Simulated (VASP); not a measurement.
Set up this calculation in VASP 6.6.1, as the native input.

| Quantity | Value |
| --- | --- |
| Task | single point |
| Functional | PBEsol |
| Potentials or basis | VASP PAW PBE potentials, release 64 (S) |
| Cutoff | 520 eV |
| k mesh | 20 × 20 × 20 |
| Occupations | gaussian, width 0.15 eV |
| Spin | no spin polarisation |
| Dipole correction | no |
| Further INCAR settings | ALGO = Normal; EDIFF = 1e-06; NBANDS = 9 |

The structure of S lies in POSCAR:

```
S
1.0
    0.0000000000      2.0442091026      1.9943503440
    2.0442091026      0.0000000000      1.9943503440
    2.0442091026      2.0442091026      0.0000000000
S
1
Direct
    0.0000000000      0.0000000000      0.0000000000
```

This cell differs from its parent crystal: strain +0.025 along x and y, +0.000 along z.

One way to write it, as run:

INCAR

```
PREC = Accurate ; ENCUT = 520
EDIFF = 1E-6 ; ISMEAR = 0
SIGMA = 0.15 ; LREAL = False
LASPH = True ; NELM = 60
ALGO = Normal ; ISIF = 2
LWAVE = False ; LCHARG = True
GGA = PS ; LELF = True
LVHAR = True ; NBANDS = 9
```

KPOINTS

```
regular mesh
0
Gamma
  20 20 20
```

Potentials or basis: VASP PAW PBE potentials, release 64 (S).

The run is started by

```console
$ cat potpaw_PBE.64/S/POTCAR > POTCAR
$ mpirun -np 1 vasp_std > vasp.out
```

Results of the run:

```
Pressure               : -8.4 GPa
Band gap on the k mesh : zero (bands 3 and 4 overlap by 5.42 eV)
```

Caveat: the cell differs from its parent crystal (strain +0.025 along x and y, +0.000 along z); the cell stands under tension; the PAW data sets were made with another functional, which shifts forces and pressure a little.

Run time: 44 s on 1 thread of Intel(R) Xeon(R) Platinum 8259CL CPU @ 2.50GHz (Skylake/Cascade Lake), with other jobs on the host, peak memory 0.2 GiB.
